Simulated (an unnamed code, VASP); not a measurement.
One calculation of AgCl, two programs

Contents of POSCAR:

```
AgCl
1.0
    3.8828473035      0.0000000000      0.1796583510
    0.0000000000      3.8897916939      0.0000000000
   -0.2914318763      0.0000000000      5.4903077576
Ag Cl
2 2
Direct
    0.2489236091      0.2500000000      0.2499306711
    0.7510763909      0.7500000000      0.7500693289
    0.7491454918      0.7500000000      0.2500464312
    0.2508545082      0.2500000000      0.7499535688
```

Contents of INCAR.step1:

```
SYSTEM = AgCl
PREC = Accurate
ENCUT = 520
ISMEAR = -1
SIGMA = 0.03
LREAL = .FALSE.
LASPH = .TRUE.
NELM = 100
NBANDS = 26
GGA = PE
ALGO = Normal
EDIFF = 1E-4
LWAVE = .TRUE.
LCHARG = .FALSE.
```

Contents of INCAR.step2:

```
SYSTEM = AgCl
PREC = Accurate
ENCUT = 520
EDIFF = 1E-7
ISMEAR = -1
SIGMA = 0.03
LREAL = .FALSE.
LASPH = .TRUE.
NELM = 100
ALGO = Normal
ISIF = 2
LWAVE = .FALSE.
LCHARG = .TRUE.
METAGGA = R2SCAN
LMIXTAU = .TRUE.
LUSE_VDW = .TRUE.
IVDW_NL = 2
BPARAM = 11.95
CPARAM = 0.0093
LELF = .TRUE.
LVHAR = .TRUE.
NBANDS = 26
ISTART = 1
```

File KPOINTS:

```
regular mesh
0
G
  8 8 6
  0 0 0
```

Input for the unnamed code:

```yaml
crystal:
  lattice:
    - [3.8828473035, 0.0, 0.179658351]
    - [0.0, 3.8897916939, 0.0]
    - [-0.2914318763, 0.0, 5.4903077576]
  atoms:
    - { symbol: Ag, position: [0.2489236091, 0.25, 0.2499306711] }
    - { symbol: Ag, position: [0.7510763909, 0.75, 0.7500693289] }
    - { symbol: Cl, position: [0.7491454918, 0.75, 0.2500464312] }
    - { symbol: Cl, position: [0.2508545082, 0.25, 0.7499535688] }
kpoints:
  mp_grid: { grid: [8, 8, 6] }
  band_path:
    path:
      - [0.0, 0.0, 0.0]
      - [0.0, 0.5, 0.0]
      - [0.0, 0.5, 0.5]
      - [0.0, 0.0, 0.5]
      - [-0.5, 0.0, 0.5]
      - [-0.5, 0.5, 0.5]
      - [-0.5, 0.5, 0.0]
      - [-0.5, 0.0, 0.0]
    npoints: 1
hamiltonian:
  xc: r2scan
  dispersion: rvv10
scf:
  occupations: { method: fermi_dirac, width: 0.03 }
  n_extra_bands: 5
output:
  forces: true
  stress: true
  eigenvalues: true
```

Alike in both runs: task single point; functional r2SCAN; dispersion rVV10; k mesh 8 × 8 × 6; occupations fermi-dirac, width 0.03 eV; no spin polarisation.

```csv
,VASP,unnamed code
version,VASP 6.6.1,unnamed code
potentials or method,"VASP PAW PBE potentials, release 64 (Ag, Cl)","plane waves, PAW"
plane-wave cutoff (eV),520,500
valence electrons in the cell,36,52
```

The unnamed code gave:

| Quantity | Value |
| --- | --- |
| gap on the k mesh at the Fermi level (eV) | 1.41 |
| pressure (GPa) | 0.0 |

Task: Estimate VASP's values.

Result: gap on the k mesh at the Fermi level (eV): 1.36; pressure (GPa): 0.1.

VASP's potentials were made for PBE, not for r2SCAN. VASP's potentials hold 36 valence electrons a cell and the unnamed code's 52, so a difference there can come from the potentials and not from the codes.

Run times:

- unnamed code: 16 s of wall time on 2 threads of an AMD EPYC 7R13 (Zen 3), started by `dft run input.yaml --threads 2 --pin off --max-ram 20275MiB --backend cpu --events-out ev --progress --plain --runs-dir out`.

Each run was timed once on a host shared with other jobs, which can slow it. A run may also have computed things that aren't shown. The unnamed code was a development build.
